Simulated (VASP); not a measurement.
# Ge (P6_3/mmc) in VASP: notebook, part 2 of 2

VASP 6.6.1.

### 3 Single point, PBE

Input file INCAR:

```
SYSTEM = Ge
PREC = Accurate
ENCUT = 500
EDIFF = 1E-6
ISMEAR = -1
SIGMA = 0.04
LREAL = .FALSE.
LASPH = .TRUE.
NELM = 120
ALGO = Normal
ISIF = 2
LWAVE = .FALSE.
LCHARG = .FALSE.
GGA = PE
NBANDS = 36
GGA_COMPAT = .FALSE.
```

Input file KPOINTS:

```
regular mesh
0
G
  5 5 2
  0 0 0
```

Input file POSCAR:

```
Ge
1.0
    3.9975858431      0.0000000000      0.0000000000
   -1.9987929216      3.4620108940      0.0000000000
    0.0000000000      0.0000000000      6.5993779500
Ge
4
Direct
    0.3333333333      0.6666666667      0.9370987500
    0.6666666667      0.3333333333      0.4370987500
    0.3333333333      0.6666666667      0.5629012500
    0.6666666667      0.3333333333      0.0629012500
```

Potentials or basis: VASP PAW PBE potentials, release 64 (Ge_d).

Run with:

```sh
$ cat potpaw_PBE.64/Ge_d/POTCAR > POTCAR
$ mpirun -np 1 vasp_std > vasp.out
```

OUTCAR:

```text
SYSTEM = Ge
   PREC = Accurate
   ENCUT = 500
   EDIFF = 1E-6
   ISMEAR = -1
   LREAL = .FALSE.
   LASPH = .TRUE.
   NELM = 120
   ISIF = 2
   GGA = PE

 ion  position               nearest neighbor table
   1  0.333  0.667  0.937-   4 2.45   4 2.45   4 2.45   3 2.47
   2  0.667  0.333  0.437-   3 2.45   3 2.45   3 2.45   4 2.47
   3  0.333  0.667  0.563-   2 2.45   2 2.45   2 2.45   1 2.47
   4  0.667  0.333  0.063-   1 2.45   1 2.45   1 2.45   2 2.47

  LATTYP: Found a hexagonal cell.
 ALAT       =     3.9975858431
 C/A-ratio  =     1.6508408347

  Lattice vectors:

 A1 = (   3.9975858431,   0.0000000000,   0.0000000000)
 A2 = (  -1.9987929216,   3.4620108940,   0.0000000000)
 A3 = (   0.0000000000,   0.0000000000,   6.5993779500)

Analysis of symmetry for initial positions (statically):
=====================================================================
 Subroutine PRICEL returns:
 Original cell was already a primitive cell.

 Routine SETGRP: Setting up the symmetry group for a
 hexagonal supercell.

 Subroutine GETGRP returns: Found 24 space group operations
 (whereof 12 operations were pure point group operations)
 out of a pool of 24 trial point group operations.

The static configuration has the point symmetry D_3d.
 The point group associated with its full space group is D_6h.

Analysis of symmetry for dynamics (positions and initial velocities):
=====================================================================
 Subroutine PRICEL returns:
 Original cell was already a primitive cell.

 Routine SETGRP: Setting up the symmetry group for a
 hexagonal supercell.

 Subroutine GETGRP returns: Found 24 space group operations
 (whereof 12 operations were pure point group operations)
 out of a pool of 24 trial point group operations.

The dynamic configuration has the point symmetry D_3d.
 The point group associated with its full space group is D_6h.
[... 104 lines left out ...]
   EFERMI_NEDOS =   21; number of points for ismear=-14 and -15
   IALGO  =     38    algorithm
   IMIX   =      4    mixing-type and parameters
     AMIX     =   0.40;   BMIX     =  1.00
     AMIX_MAG =   1.60;   BMIX_MAG =  1.00
  volume/ion in A,a.u.               =      22.83       154.09
  Fermi-wavevector in a.u.,A,eV,Ry     =   1.390789  2.628209 26.317650  1.934293
  Thomas-Fermi vector in A             =   2.514690
   LORBIT       =      0    0 simple, 1 ext, 2 COOP (PROOUT), +10 PAW based schemes
   GGA     = PE    functional components
   LHFCALC =     F    Hartree Fock is set to
   AEXX    =    0.0000 exact exchange contribution
   IVDW    =     0    specifies the selected vdW correction
   LEPSILON=     F    determine dielectric tensor
   LRPA    =     F    only Hartree local field effects (RPA)
 non-spin polarized calculation
  energy-cutoff  :      500.00
  volume of cell :       91.33
 maximum number of plane-waves:      2364
 NGX is ok and might be reduce to    30

 number of electron      56.0000081 magnetization

 Free energy of the ion-electron system (eV)
  ---------------------------------------------------
  ext. energy  EPLUGINS =         0.00000000
  ---------------------------------------------------
  free energy    TOTEN  =       -17.90102118 eV

  energy without entropy =      -17.89846766  energy(sigma->0) =      -17.89974442

 E-fermi :   5.0100     XC(G=0):  -9.8767

 val. band max:        4.9639815301   @ k =   0.0000   0.0000   0.0000
 cond. band min:       5.0810550914   @ k =   0.0000   0.0000   0.0000
 fundamental gap:      0.1170735613
 Fermi energy:         5.0100215670

 k-point     1 :       0.0000    0.0000    0.0000
  band No.  band energies     occupation
      1     -19.9217      2.00000
      2     -19.9217      2.00000
      3     -19.8841      2.00000
      4     -19.8836      2.00000
      5     -19.8836      2.00000
      6     -19.8712      2.00000
[... 379 lines left out ...]
     35      12.5728      0.00000
     36      12.5728      0.00000

------------------------ aborting loop because EDIFF is reached ----------------------------------------

  FORCE on cell =-STRESS in cart. coord.  units (eV):
  Direction    XX          YY          ZZ          XY          YZ          ZX
  --------------------------------------------------------------------------------------
  -------------------------------------------------------------------------------------
  Total        2.1874403      2.1874403      1.1600843     -0.0000000      0.0000000     -0.0000000
  in kB       38.3722766     38.3722766     20.3503033     -0.0000000      0.0000000     -0.0000000
  external PRESSURE =      32.3649522 kB  Pullay stress =       0.0000000 kB

 VOLUME and BASIS-vectors are now :
 -----------------------------------------------------------------------------
  energy-cutoff  :      500.00
  volume of cell :       91.33
      direct lattice vectors                 reciprocal lattice vectors
     3.997585843  0.000000000  0.000000000     0.250150976  0.144424733  0.000000000
    -1.998792922  3.462010894  0.000000000     0.000000000  0.288849467  0.000000000
     0.000000000  0.000000000  6.599377950     0.000000000  0.000000000  0.151529433

 POSITION                                       TOTAL-FORCE (eV/Angst)
 -----------------------------------------------------------------------------------
     -0.00000      2.30801      6.18427        -0.000000      0.000000     -0.043340
      1.99879      1.15400      2.88458         0.000000      0.000000     -0.043340
     -0.00000      2.30801      3.71480        -0.000000      0.000000      0.043340
      1.99879      1.15400      0.41511         0.000000      0.000000      0.043340
 -----------------------------------------------------------------------------------
    total drift:                               -0.000000      0.000000     -0.000000

  FREE ENERGIE OF THE ION-ELECTRON SYSTEM (eV)
  ---------------------------------------------------
  free  energy   TOTEN  =       -17.9010211816 eV

  energy  without entropy=      -17.8984676614  energy(sigma->0) =      -17.89974442
```

Run time: 24 s. Hardware: 1 thread of Intel Xeon Platinum 8375C at 2.90GHz (Ice Lake), shared host; peak memory 0.19 GiB.

What came out:

| Quantity | Value |
| --- | --- |
| Free energy | -17.9010 eV |
| Pressure | 3.2 GPa |
| Largest force | 0.043 eV/Å |
| Band gap on the k mesh | 0.12 eV |

Forces in eV/Å, atoms in the order of the input:
```
Ge   0.000  0.000 -0.043
Ge   0.000  0.000 -0.043
Ge   0.000  0.000  0.043
Ge   0.000  0.000  0.043
```

Stress tensor (GPa, compression positive):
```
3.84 0.00 0.00
0.00 3.84 0.00
0.00 0.00 2.04
```

Caveat: the k points lie up to 0.48 Å⁻¹ apart.

### 4 Single point, PBE, non-collinear spin, zero start, spin-orbit coupling

Input file INCAR:

```
PREC = Accurate
ENCUT = 500
EDIFF = 1E-6
ISMEAR = -1
SIGMA = 0.05
LREAL = False
LASPH = True
NELM = 200
ALGO = Normal
ISIF = 2
LWAVE = False
LCHARG = True
MAGMOM = 0 0 0 0 0 0 0 0 0 0 0 0
LORBIT = 11
LSORBIT = True
GGA_COMPAT = False
LORBMOM = True
GGA = PE
LVHAR = True
NBANDS = 70
```

Input file KPOINTS:

```
regular mesh
0
Gamma
  6 6 3
```

POSCAR is that of step 3.

Run with:

```sh
$ cat potpaw_PBE.64/Ge_d/POTCAR > POTCAR
$ mpirun -np 1 vasp_ncl > vasp.out
```

Wall time 3.2 min (1 thread of Oxide Virtual Turin-like, shared host); peak memory 0.37 GiB.

It converged, with:

```yaml
Free_energy: -17.9510 eV
Pressure: 3.0 GPa
Largest_force: 0.016 eV/Å
Net_moment: 0.00 μB per cell
Valence_electrons_inside_the_program's_atomic_spheres: Ge 12.41
```

Forces in eV/Å, atoms in the order of the input:
```
Ge   0.000  0.000 -0.016
Ge   0.000  0.000 -0.016
Ge   0.000  0.000  0.016
Ge   0.000  0.000  0.016
```

Stress tensor (GPa, compression positive):
```
3.13 0.00 0.00
0.00 3.13 0.00
0.00 0.00 2.62
```

Moments on the atoms (μB; x, y, z):
```
Ge  0.00 0.00 0.00
Ge  0.00 0.00 0.00
Ge  0.00 0.00 0.00
Ge  0.00 0.00 0.00
```

### 5 The runs side by side

```csv
task,level,spin,cell,k mesh,cutoff (eV),smearing,gap on the mesh (eV),pressure (GPa),largest force (eV/Å)
relaxation of cell and atoms,PBEsol,off,relaxed to 10 GPa,8 × 8 × 4,600,fermi-dirac 0.05 eV,0.02,10.0,0.01
single point,PBE,off,as given,5 × 5 × 2,500,fermi-dirac 0.04 eV,0.12,3.2,0.04
single point,PBE,"non-collinear, zero start, SOC",as given,6 × 6 × 3,500,fermi-dirac 0.05 eV,-,3.0,0.02
```

Alike in all rows: potentials or basis VASP PAW PBE potentials, release 64 (Ge_d).

Caveats: some runs use coarse meshes; the cell is relaxed towards a set pressure, so the run minimises the enthalpy, not the energy (at least some runs); the PAW data sets were made with another functional, which shifts forces and pressure a little (at least some runs).

Total energies depend on the potentials used, so only differences within one code and one set of settings carry meaning.
